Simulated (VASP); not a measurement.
Runs of VASP 6.6.1 on AlN. The structure is that of space group P-6m2 (No. 187), or close to it. The cells are those of the table. 

| cell | gap on the mesh (eV) |
| --- | --- |
| a = 2.897, b = 2.897, c = 28.000 Å, angles 90.0, 90.0, 120.0°, 2 atoms | (a) |
| a = 3.046, b = 3.046, c = 28.000 Å, angles 90.0, 90.0, 120.0°, 2 atoms | (b) |
| a = 3.096, b = 3.096, c = 28.000 Å, angles 90.0, 90.0, 120.0°, 2 atoms | 3.00 |
| a = 3.146, b = 3.146, c = 28.000 Å, angles 90.0, 90.0, 120.0°, 2 atoms | 2.85 |
| a = 2.997, b = 2.997, c = 28.000 Å, angles 90.0, 90.0, 120.0°, 2 atoms | 3.24 |

Alike in all rows: task single point; level LDA; potentials or basis VASP PAW LDA potentials, release 64 (Al, N); no spin polarisation; k mesh 9 × 9 × 1; cutoff (eV) 520; smearing gaussian 0.02 eV.

Task: Estimate the missing entries.

Result: (a) 3.41; (b) 3.13.

A k mesh can miss the band edges.

Timing: 5 timed runs behind this (LDA single point; inputs of 2 atoms) took 41 to 98 s of wall time each (median 55 s), on one MPI rank of Intel Xeon (Emerald Rapids) or Intel Xeon 8481C. Launch command: `mpirun -np 1 vasp_std > vasp.out`. The hosts were shared with other jobs.
